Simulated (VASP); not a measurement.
**S: single point with PBEsol**

Crystal: S.

```
CELL_PARAMETERS angstrom
2.74607 0.00000 0.00000
-1.37303 2.37816 0.00000
0.00000 0.00000 3.33186
ATOMIC_POSITIONS crystal
S 0.33333 0.66667 0.25000
S 0.66667 0.33333 0.75000
```

This isn't the form of S at room conditions, which is orthorhombic, of S8 rings.

```yaml
Program: VASP 6.6.1
Task: single point
Functional: PBEsol
Potentials_or_basis: VASP PAW PBE potentials, release 64 (S)
Cutoff: 500 eV
k_mesh: 15 × 15 × 8
Occupations: fermi-dirac, width 0.05 eV
Spin: no spin polarisation
```

The pressure is 65.5 GPa and the band gap on the k mesh is zero (bands 6 and 7 overlap by 4.67 eV).

Stress tensor (GPa, compression positive):
```
65.33  0.00  0.00
 0.00 65.33  0.00
 0.00  0.00 65.84
```

Levels at points of the mesh, in eV from the Fermi level:
```csv
k point,band 3,band 4,band 5,band 6,band 7,band 8,band 9,band 10
"(0.00, 0.00, 0.00)",-9.78,-1.84,-1.84,2.09,2.09,4.25,7.36,10.85
"(0.00, 0.00, 0.50)",0.43,0.43,0.43,0.43,1.95,1.95,8.11,8.11
```

Run time: 23 s on 1 thread of Intel Xeon 8481C (shared host), peak memory 0.14 GiB.

Caveat: the cell stands under pressure; the PAW data sets were made with another functional, which shifts forces and pressure a little.
